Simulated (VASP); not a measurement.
# Mo2W (Fmmm) in VASP: single point with PBE

Aim: the single point of Mo2W with PBE.

Everything below comes from runs of VASP 6.6.1. Logs are shortened: lines on timing, memory, paths and dates and some standing lists are left out, and cuts for length are marked.

### 1 The cell of the first run

The structure is orthorhombic, space group Fmmm (No. 69). The conventional cell has a = 3.164 Å, b = 4.481 Å, c = 13.468 Å, α = 90.00°, β = 90.00°, γ = 90.00°. Within 3.6 Å of Mo (site symmetry mm2) lie 10 Mo at 2.74 to 3.17 Å and 4 W at 2.75 to 3.17 Å. W (site symmetry mmm) has 6 W at 2.74 to 3.16 Å and 8 Mo at 2.75 to 3.17 Å within 3.6 Å.

### 2 Single point, PBE

Contents of INCAR:

```
SYSTEM = Mo2W
PREC = Accurate
ENCUT = 500
EDIFF = 1E-6
ISMEAR = 0
SIGMA = 0.1
LREAL = .FALSE.
LASPH = .TRUE.
NELM = 120
ALGO = Normal
ISIF = 2
LWAVE = .FALSE.
LCHARG = .FALSE.
GGA = PE
NBANDS = 28
GGA_COMPAT = .FALSE.
```

Contents of KPOINTS:

```
regular mesh
0
G
  6 6 6
  0 0 0
```

Contents of POSCAR:

```
Mo2W
1.0
    0.0000000000      2.2403159937      6.7339618867
    1.5817617678      0.0000000000      6.7339618867
    1.5817617678      2.2403159937      0.0000000000
Mo W
2 1
Direct
    0.6668313250      0.6668313250      0.3331686750
    0.3331686750      0.3331686750      0.6668313250
    0.0000000000      0.0000000000      0.0000000000
```

Potentials or basis: VASP PAW PBE potentials, release 64 (Mo_sv, W_sv).

Started as:

```console
$ cat potpaw_PBE.64/Mo_sv/POTCAR potpaw_PBE.64/W_sv/POTCAR > POTCAR
$ mpirun -np 1 vasp_std > vasp.out
```

OUTCAR:

```text
SYSTEM = Mo2W
   PREC = Accurate
   ENCUT = 500
   EDIFF = 1E-6
   ISMEAR = 0
   LREAL = .FALSE.
   LASPH = .TRUE.
   NELM = 120
   ISIF = 2
   GGA = PE

 ion  position               nearest neighbor table
   1  0.667  0.667  0.333-   2 2.74   2 2.74   3 2.75   3 2.75   2 3.17   2 3.17   3 3.17   3 3.17

   2  0.333  0.333  0.667-   1 2.74   1 2.74   3 2.75   3 2.75   1 3.17   1 3.17   3 3.17   3 3.17

   3  0.000  0.000  0.000-   1 2.75   1 2.75   2 2.75   2 2.75   2 3.17   1 3.17   1 3.17   2 3.17

  LATTYP: Found a face centered orthorhombic cell.
 ALAT       =     3.1635235356
 B/A-ratio  =     1.4163422326
 C/A-ratio  =     4.2572541730

  Lattice vectors:

 A1 = (   0.0000000000,   2.2403159937,   6.7339618867)
 A2 = (   1.5817617678,   0.0000000000,   6.7339618867)
 A3 = (   1.5817617678,   2.2403159937,   0.0000000000)

Analysis of symmetry for initial positions (statically):
=====================================================================
 Subroutine PRICEL returns:
 Original cell was already a primitive cell.

 Routine SETGRP: Setting up the symmetry group for a
 face centered orthorhombic supercell.

 Subroutine GETGRP returns: Found  8 space group operations
 (whereof  8 operations were pure point group operations)
 out of a pool of  8 trial point group operations.

The static configuration has the point symmetry D_2h.

Analysis of symmetry for dynamics (positions and initial velocities):
=====================================================================
 Subroutine PRICEL returns:
 Original cell was already a primitive cell.

 Routine SETGRP: Setting up the symmetry group for a
 face centered orthorhombic supercell.

 Subroutine GETGRP returns: Found  8 space group operations
 (whereof  8 operations were pure point group operations)
 out of a pool of  8 trial point group operations.

The dynamic configuration has the point symmetry D_2h.

 Subroutine INISYM returns: Found  8 space group operations
 (whereof  8 operations are pure point group operations),
 and found     1 'primitive' translations

----------------------------------------------------------------------------------------

                                     Primitive cell

  volume of cell :      47.7256

  direct lattice vectors                    reciprocal lattice vectors
     0.000000000  2.240315994  6.733961887    -0.316103228  0.223182802  0.074250494
     1.581761768  0.000000000  6.733961887     0.316103228 -0.223182802  0.074250494
     1.581761768  2.240315994  0.000000000     0.316103228  0.223182802 -0.074250494

  length of vectors
     7.096848487  6.917240272  2.742441620     0.394011357  0.394011357  0.394011357

  position of ions in fractional coordinates (direct lattice)
     0.666831325  0.666831325  0.333168675
     0.333168675  0.333168675  0.666831325
     0.000000000  0.000000000  0.000000000

  ion indices of the primitive-cell ions
   primitive index   ion index
                 1           1
                 2           2
                 3           3

----------------------------------------------------------------------------------------

 KPOINTS: regular mesh

Automatic generation of k-mesh.
 Grid dimensions read from file:
 generate k-points for:    6    6    6

 Generating k-lattice:

  Cartesian coordinates                     Fractional coordinates (reciprocal lattice)
    -0.052683871  0.037197134  0.012375082     0.166666667 -0.000000000 -0.000000000
     0.052683871 -0.037197134  0.012375082     0.000000000  0.166666667  0.000000000
     0.052683871  0.037197134 -0.012375082     0.000000000  0.000000000  0.166666667

  Length of vectors
     0.065668559  0.065668559  0.065668559

  Shift w.r.t. Gamma in fractional coordinates (k-lattice)
     0.000000000  0.000000000  0.000000000

 Subroutine IBZKPT returns following result:
 ===========================================

 Found     46 irreducible k-points:

 Following reciprocal coordinates:
            Coordinates               Weight
  0.000000  0.000000  0.000000      1.000000
  0.166667 -0.000000 -0.000000      8.000000
  0.333333 -0.000000 -0.000000      8.000000
  0.500000 -0.000000 -0.000000      4.000000
  0.166667  0.166667  0.000000      2.000000
  0.333333  0.166667 -0.000000      8.000000
[... 16 lines left out ...]
 -0.166667  0.166667  0.166667      8.000000
  0.500000  0.333333  0.166667      4.000000
 [... further k-points ...]
   k-points           NKPTS =     46   k-points in BZ     NKDIM =     46   number of bands    NBANDS=     28
   number of dos      NEDOS =    301   number of ions     NIONS =      3
   total plane-waves  NPLWV =  54000
   dimension x,y,z NGX =    54 NGY =   50 NGZ =   20
   dimension x,y,z NGXF=   108 NGYF=  100 NGZF=   40
   ions per type =               2   1
   NGX,Y,Z   is equivalent  to a cutoff of  12.65, 12.02, 12.12 a.u.
   NGXF,Y,Z  is equivalent  to a cutoff of  25.30, 24.03, 24.25 a.u.
 SYSTEM =  Mo2W
   PREC   = accura    normal or accurate (medium, high low for compatibility)
   ISTART =      0    job   : 0-new  1-cont  2-samecut
   ICHARG =      2    charge: 1-file 2-atom 10-const
   ISPIN  =      1    spin polarized calculation?
   LNONCOLLINEAR =      F non collinear calculations
   LSORBIT =      F    spin-orbit coupling
   LASPH  =      T    aspherical Exc in radial PAW
   ENCUT  =  500.0 eV  36.75 Ry    6.06 a.u.  12.94 12.61  5.00*2*pi/ulx,y,z
   NELM   =    120;   NELMIN=  2; NELMDL= -5     # of ELM steps
   EDIFF  = 0.1E-05   stopping-criterion for ELM
   LREAL  =      F    real-space projection
   EDIFFG = 0.1E-04   stopping-criterion for IOM
   NSW    =      0    number of steps for IOM
   IBRION =     -1    ionic relax: 0-MD 1-quasi-New 2-CG
   NFREE  =      0    steps in history (QN), initial steepest desc. (CG)
   ISIF   =      2    stress and relaxation
   ISYM   =      2    0-nonsym 1-usesym 2-fastsym
   POTIM  = 0.5000    time-step for ionic-motion
   TEBEG  =    0.0;   TEEND  =   0.0 temperature during run
   PSTRESS=    0.0 pullay stress
   NELECT =      42.0000    total number of electrons
   NUPDOWN=      -1.0000    fix difference up-down
   EMIN   =  10.00;   EMAX   =-10.00  energy-range for DOS
   EFERMI =   0.00;   METHOD = LEGACY
   ISMEAR =     0;   SIGMA  =   0.10  broadening in eV -4-tet -1-fermi 0-gaus
   EFERMI_NEDOS =   21; number of points for ismear=-14 and -15
   IALGO  =     38    algorithm
   IMIX   =      4    mixing-type and parameters
     AMIX     =   0.40;   BMIX     =  1.00
     AMIX_MAG =   1.60;   BMIX_MAG =  1.00
  volume/ion in A,a.u.               =      15.91       107.36
  Fermi-wavevector in a.u.,A,eV,Ry     =   1.568824  2.964648 33.486783  2.461209
  Thomas-Fermi vector in A             =   2.670798
   LORBIT       =      0    0 simple, 1 ext, 2 COOP (PROOUT), +10 PAW based schemes
   GGA     = PE    functional components
   LHFCALC =     F    Hartree Fock is set to
   AEXX    =    0.0000 exact exchange contribution
   IVDW    =     0    specifies the selected vdW correction
   LEPSILON=     F    determine dielectric tensor
   LRPA    =     F    only Hartree local field effects (RPA)
 non-spin polarized calculation
 Gauss-broadening in eV      SIGMA  =   0.10
  energy-cutoff  :      500.00
  volume of cell :       47.73
 maximum number of plane-waves:      1246
 NGX is ok and might be reduce to    54

 number of electron      41.9999997 magnetization

 Free energy of the ion-electron system (eV)
  ---------------------------------------------------
  ext. energy  EPLUGINS =         0.00000000
  ---------------------------------------------------
  free energy    TOTEN  =       -34.91895145 eV

  energy without entropy =      -34.91118129  energy(sigma->0) =      -34.91506637

 E-fermi :  11.9712     XC(G=0): -13.4033

 val. band max:       11.9632229288   @ k =   0.5000  -0.0000   0.3333
 cond. band min:      11.9713058510   @ k =  -0.3333   0.3333   0.3333
 fundamental gap:      0.0080829222
 Fermi energy:        11.9712412910

 k-point     1 :       0.0000    0.0000    0.0000
  band No.  band energies     occupation
      1     -62.1028      2.00000
      2     -49.2346      2.00000
      3     -49.1114      2.00000
      4     -26.4345      2.00000
      5     -25.9432      2.00000
      6     -25.7133      2.00000
[... 20 lines left out ...]
     27      14.0919      0.00000
     28      14.5100      0.00000

 k-point     2 :       0.1667   -0.0000   -0.0000
  band No.  band energies     occupation
      1     -62.0862      2.00000
      2     -49.1957      2.00000
      3     -49.0883      2.00000
      4     -26.4021      2.00000
      5     -26.1199      2.00000
      6     -25.7977      2.00000
[... 20 lines left out ...]
     27      14.4524      0.00000
     28      14.8703      0.00000

 k-point     3 :       0.3333   -0.0000   -0.0000
  band No.  band energies     occupation
      1     -62.0527      2.00000
      2     -49.1109      2.00000
      3     -49.0481      2.00000
      4     -26.5642      2.00000
      5     -26.3357      2.00000
      6     -25.8466      2.00000
[... 20 lines left out ...]
     27      14.7842      0.00000
     28      14.9691      0.00000

 k-point     4 :       0.5000   -0.0000   -0.0000
  band No.  band energies     occupation
      1     -62.0360      2.00000
      2     -49.0480      2.00000
      3     -49.0478      2.00000
      4     -26.7852      2.00000
      5     -26.3018      2.00000
      6     -25.8601      2.00000
[... 20 lines left out ...]
     27      15.2187      0.00000
     28      16.9782      0.00000

 k-point     5 :       0.1667    0.1667    0.0000
  band No.  band energies     occupation
      1     -62.1029      2.00000
      2     -49.2348      2.00000
      3     -49.1111      2.00000
      4     -26.4371      2.00000
      5     -25.9432      2.00000
      6     -25.7133      2.00000
[... 20 lines left out ...]
     27      13.9297      0.00000
     28      14.0783      0.00000

 k-point     6 :       0.3333    0.1667   -0.0000
  band No.  band energies     occupation
      1     -62.0862      2.00000
      2     -49.1960      2.00000
      3     -49.0881      2.00000
      4     -26.4041      2.00000
      5     -26.1189      2.00000
      6     -25.7977      2.00000
[... 463 lines left out ...]
      5     -26.3220      2.00000
      6     -26.0192      2.00000
[... 20 lines left out ...]
     27      14.6630      0.00000
     28      15.1002      0.00000

 k-point    22 :      -0.3333    0.1667    0.1667
  band No.  band energies     occupation
      1     -62.0237      2.00000
      2     -49.0481      2.00000
      3     -49.0045      2.00000
      4     -26.7343      2.00000
      5     -26.2793      2.00000
      6     -26.0579      2.00000
[... 20 lines left out ...]
     27      15.5388      0.00000
     28      17.8306      0.00000

 k-point    23 :      -0.1667    0.1667    0.1667
  band No.  band energies     occupation
      1     -62.0360      2.00000
      2     -49.0567      2.00000
      3     -49.0396      2.00000
      4     -26.5746      2.00000
      5     -26.3001      2.00000
      6     -26.0914      2.00000
[... 20 lines left out ...]
     27      14.7449      0.00000
     28      15.6604      0.00000

 k-point    24 :       0.5000    0.3333    0.1667
  band No.  band energies     occupation
      1     -62.0740      2.00000
      2     -49.1785      2.00000
      3     -49.0629      2.00000
      4     -26.3868      2.00000
      5     -26.0588      2.00000
      6     -26.0014      2.00000
[... 20 lines left out ...]
     27      14.4518      0.00000
     28      15.0210      0.00000

 [... further k-points ...]

------------------------ aborting loop because EDIFF is reached ----------------------------------------

  FORCE on cell =-STRESS in cart. coord.  units (eV):
  Direction    XX          YY          ZZ          XY          YZ          ZX
  --------------------------------------------------------------------------------------
  -------------------------------------------------------------------------------------
  Total        0.1839128     -0.3715865      0.4211287     -0.0000000      0.0000000      0.0000000
  in kB        6.1740689    -12.4743970     14.1375588     -0.0000000      0.0000000      0.0000000
  external PRESSURE =       2.6124102 kB  Pullay stress =       0.0000000 kB

 VOLUME and BASIS-vectors are now :
 -----------------------------------------------------------------------------
  energy-cutoff  :      500.00
  volume of cell :       47.73
      direct lattice vectors                 reciprocal lattice vectors
     0.000000000  2.240315994  6.733961887    -0.316103228  0.223182802  0.074250494
     1.581761768  0.000000000  6.733961887     0.316103228 -0.223182802  0.074250494
     1.581761768  2.240315994  0.000000000     0.316103228  0.223182802 -0.074250494

 POSITION                                       TOTAL-FORCE (eV/Angst)
 -----------------------------------------------------------------------------------
      1.58176      2.24032      8.98083         0.000000      0.000000      0.029359
      1.58176      2.24032      4.48709         0.000000      0.000000     -0.029359
      0.00000      0.00000      0.00000        -0.000000     -0.000000      0.000000
 -----------------------------------------------------------------------------------
    total drift:                                0.000000     -0.000000      0.000000

  FREE ENERGIE OF THE ION-ELECTRON SYSTEM (eV)
  ---------------------------------------------------
  free  energy   TOTEN  =       -34.9189514497 eV

  energy  without entropy=      -34.9111812867  energy(sigma->0) =      -34.91506637
```

Run time: 2.4 min. Hardware: 1 thread of Intel Xeon 8481C, shared host; peak memory 0.24 GiB.

Results:

```yaml
Free_energy: -34.9190 eV
Pressure: 0.3 GPa
Largest_force: 0.029 eV/Å
Band_gap_on_the_k_mesh: zero (bands 21 and 22 overlap by 2.25 eV)
```

Forces in eV/Å, atoms in the order of the input:
```
Mo   0.000  0.000  0.029
Mo   0.000  0.000 -0.029
W    0.000  0.000  0.000
```

Caveat: the k points lie up to 0.41 Å⁻¹ apart, too coarse for converged energies and pressures of a metal; spin-orbit coupling is left out, which moves the levels of the heavy elements.
